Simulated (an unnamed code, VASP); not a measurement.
## Two plane-wave programs on GaP

Contents of POSCAR:

```
GaP
1.0
    1.9430151800      1.1218003300      6.4308101000
   -1.9430151800      1.1218003300      6.4308101000
    0.0000000000     -2.2436006700      6.4308101000
Ga P
2 2
Direct
    0.4353720004      0.4353720004      0.4353719985
    0.5646280011      0.5646280011      0.5646279986
    0.0573890000      0.0573890000      0.0573889997
    0.9426110015      0.9426110015      0.9426109973
```

The input INCAR.step1:

```
ALGO = Normal ; EDIFF = 1E-4
ENCUT = 520 ; GGA = PE
ISMEAR = 0 ; LASPH = T
LCHARG = F ; LREAL = F
LWAVE = T ; NBANDS = 26
NELM = 60 ; PREC = Accurate
SIGMA = 0.01
```

Contents of INCAR.step2:

```
ALGO = Normal ; EDIFF = 1E-6
ENCUT = 520 ; ISIF = 2
ISMEAR = 0 ; ISTART = 1
LASPH = T ; LCHARG = F
LMIXTAU = T ; LREAL = F
LWAVE = F ; METAGGA = R2SCAN
NBANDS = 26 ; NELM = 60
PREC = Accurate ; SIGMA = 0.01
```

KPOINTS

```
k-points
0
Gamma
  6 6 6
```

Input for the unnamed code:

```yaml
crystal:
  lattice:
    - [1.94301518, 1.12180033, 6.4308101]
    - [-1.94301518, 1.12180033, 6.4308101]
    - [0.0, -2.24360067, 6.4308101]
  atoms:
    - { symbol: Ga, position: [0.43537200040987184, 0.43537200040987184, 0.43537199846936603] }
    - { symbol: Ga, position: [0.5646280010758352, 0.5646280010758352, 0.5646279985592196] }
    - { symbol: P, position: [0.05738899995636813, 0.05738899995636813, 0.0573889997005784] }
    - { symbol: P, position: [0.942611001529339, 0.942611001529339, 0.9426109973280075] }
kpoints:
  mp_grid:
    grid: [6, 6, 6]
  band_path:
    path:
      - [0.0, 0.0, 0.0]
      - [-0.00247392376319671, 0.00247392376319671, 0.0]
      - [0.00247392376319671, -0.00247392376319671, 0.0]
      - [-0.001428320541452955, -0.001428320541452955, 0.0028566410956383063]
      - [0.001428320541452955, 0.001428320541452955, -0.0028566410956383063]
      - [-0.008187961724002287, -0.008187961724002287, -0.008187961724002287]
      - [0.008187961724002287, 0.008187961724002287, 0.008187961724002287]
      - [0.0039022443046496653, -0.001045603221743755, -0.0028566410956383063]
      - [0.001045603221743755, -0.0039022443046496653, 0.0028566410956383063]
      - [-0.001045603221743755, 0.0039022443046496653, -0.0028566410956383063]
      - [-0.0039022443046496653, 0.001045603221743755, 0.0028566410956383063]
      - [0.010661885487198998, 0.0057140379608055765, 0.008187961724002287]
      - [-0.0057140379608055765, -0.010661885487198998, -0.008187961724002287]
      - [0.0057140379608055765, 0.010661885487198998, 0.008187961724002287]
      - [-0.010661885487198998, -0.0057140379608055765, -0.008187961724002287]
      - [0.009616282265455241, 0.009616282265455241, 0.00533132062836398]
      - [-0.006759641182549332, -0.006759641182549332, -0.011044602819640592]
      - [0.006759641182549332, 0.006759641182549332, 0.011044602819640592]
      - [-0.009616282265455241, -0.009616282265455241, -0.00533132062836398]
    npoints: 1
hamiltonian:
  xc: r2scan
  pseudopotentials:
    kind: nc
scf:
  n_extra_bands: 16
  lower_state_search: light
  mixing:
    algorithm: broyden
    preconditioner: resta
  occupations:
    method: fixed
  eigensolver:
    kind: auto
```

Alike in both runs: task single point; functional r2SCAN; k mesh 6 × 6 × 6; no spin polarisation.

|  | VASP | unnamed code |
| --- | --- | --- |
| version | VASP 6.6.1 | unnamed code |
| potentials or method | VASP PAW PBE potentials, release 64 (Ga_d, P), cutoff 520 eV | plane waves |
| occupations | gaussian, width 0.01 eV | fixed |
| valence electrons in the cell | 36 | 36 |

```tsv
	VASP	unnamed code	unnamed code less VASP
gap on the k mesh at the Fermi level (eV)	1.08	1.07	-0.011
```

VASP's potentials were made for PBE, not for r2SCAN.

Time and hardware:

|  | unnamed code | VASP |
| --- | --- | --- |
| wall time | 69 s | not given |
| run on | 1 thread | 1 core |
| processor | Arm Neoverse V1 | Intel Xeon 6975P-C (Granite Rapids) |
| launch command | not recorded | `mpirun -np 1 vasp_std > vasp.out` |

Each run was timed once on a host shared with other jobs, which can slow it. A run may also have computed things that aren't shown. The unnamed code was a development build.
